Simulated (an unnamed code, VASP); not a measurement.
## SiC: VASP beside the unnamed code

```
CELL_PARAMETERS angstrom
1.58628 0.00000 0.00000
-0.79314 1.37376 0.00000
0.00000 0.00000 12.85355
ATOMIC_POSITIONS crystal
Si 0.66667 0.33333 0.00000
C 0.33333 0.66667 0.00000
```

Alike in both runs: task relaxation of cell and atoms; functional PBE; k mesh 12 × 12 × 2; occupations gaussian, width 0.1 eV; no spin polarisation.

```csv
,VASP,unnamed code
version,VASP 6.6.1,unnamed code
potentials or method,"VASP PAW PBE potentials, release 64 (Si, C_h), cutoff 910 eV","scalar-relativistic, plane waves, PAW"
valence electrons in the cell,8,8
```

VASP gave:

* gap on the k mesh at the Fermi level, each at its own relaxed structure (eV): 2.46
* relaxed volume (Å³/atom): 19.17
* relaxed length of the cell vector where the two differ most in proportion (Å): 4.917

Question: Estimate the unnamed code's values.

Answer: gap on the k mesh at the Fermi level, each at its own relaxed structure (eV): 2.39; relaxed volume (Å³/atom): 23.58; relaxed length of the cell vector where the two differ most in proportion (Å): 5.684.

One of these differences is far larger than is usual between the two programs; its cause wasn't traced.

Noted on VASP's run: the cutoff is under 1.25 times that of the potentials, so the pressure is a little rough; the volume moved by over 15 %.

How long it took:

|  | VASP | unnamed code |
| --- | --- | --- |
| wall time | not given | 90 s |
| run on | 1 core | 1 thread |
| processor | Intel Xeon Platinum 8559C (Emerald Rapids) | Intel Xeon at 2.7 GHz |
| launch command | `mpirun -np 1 vasp_std > vasp.out` | `dft run input.yaml --threads 1 --pin off --max-ram 2560MiB --backend cpu --events-out ev --progress --plain --runs-dir out` |

Each run was timed once on a host shared with other jobs, which can slow it. The unnamed code's time covers its whole relaxation, of 29 steps. The unnamed code was a development build.
